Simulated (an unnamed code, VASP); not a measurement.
## One calculation of Zr3Si2F, two programs

The input INCAR:

```
SYSTEM = Zr3Si2F
ALGO = Normal
EDIFF = 1E-6
EDIFFG = -0.04
ENCUT = 600
GGA = PE
IBRION = 2
ISIF = 3
ISMEAR = 0
LASPH = .TRUE.
LCHARG = .FALSE.
LREAL = .FALSE.
LWAVE = .FALSE.
NELM = 60
NSW = 90
PREC = Accurate
SIGMA = 0.1
```

The input KPOINTS:

```
k-points
0
G
  6 6 6
  0 0 0
```

POSCAR

```
Zr3Si2F
1.0
    5.3824507400      0.0000000000      0.0000000000
   -2.6912253700      4.6613390700      0.0000000000
    0.0000000000      0.0000000000      3.5733402500
Zr Si F
3 2 1
Direct
    0.0000000000      0.5000000000      0.5000000000
    0.5000000000      0.5000000000      0.5000000000
    0.5000000000      0.0000000000      0.5000000000
    0.6666666700      0.3333333300      0.0000000000
    0.3333333300      0.6666666700      0.0000000000
    0.0000000000      0.0000000000      0.0000000000
```

Input for the unnamed code:

```yaml
crystal:
  lattice:
    - [5.38245074, 0.0, 0.0]
    - [-2.69122537, 4.66133907, 0.0]
    - [0.0, 0.0, 3.57334025]
  atoms:
    - { symbol: Zr, position: [0.0, 0.5, 0.5] }
    - { symbol: Zr, position: [0.5, 0.5, 0.5] }
    - { symbol: Zr, position: [0.5, 0.0, 0.5] }
    - { symbol: Si, position: [0.66666667, 0.33333333, 0.0] }
    - { symbol: Si, position: [0.33333333, 0.66666667, 0.0] }
    - { symbol: F, position: [0.0, 0.0, 0.0] }
basis:
  ecutwfc: 420
kpoints:
  mp_grid: { grid: [6, 6, 6] }
hamiltonian:
  xc: pbe
scf:
  occupations: { method: gaussian, width: 0.1 }
  lower_state_search: "off"
output:
  forces: true
  stress: true
  eigenvalues: true
relax:
  adjacent_minimum: "off"
  f_tol: 0.04
  max_steps: 70
  cell: { stress_tol: 0.4 }
```

Change from the starting cell: species swapped into the LaGa2Rh3 type (P6/mmm, No. 191).

Alike in both runs: task relaxation of cell and atoms; functional PBE; k mesh 6 × 6 × 6; occupations gaussian, width 0.1 eV; no spin polarisation.

```csv
,VASP,unnamed code
version,VASP 6.6.1,unnamed code
potentials or method,"VASP PAW PBE potentials, release 64 (Zr_sv, Si, F), cutoff 600 eV","scalar-relativistic, plane waves, PAW"
valence electrons in the cell,51,51
```

```tsv
	VASP	unnamed code	unnamed code less VASP
gap on the k mesh at the Fermi level, each at its own relaxed structure (eV)	none	none	-
relaxed volume (Å³/atom)	23.45	23.68	+0.229
relaxed length of the cell vector where the two differ most in proportion (Å)	6.602	6.643	+0.0410
```

A gap of «none» marks a metal or a gap that the smearing closes.

Noted on VASP's run: the volume moved by over 15 %.

Cost of the runs:

- unnamed code: 79 s of wall time on 1 thread of an Arm Neoverse V1, started by `dft run input.yaml --threads 1 --pin off --max-ram 2560MiB --backend cpu --events-out ev --progress --plain --runs-dir out`.

Each run was timed once on a shared host, so it is rough. The unnamed code's time covers its whole relaxation, of 11 steps. The unnamed code was a development build.
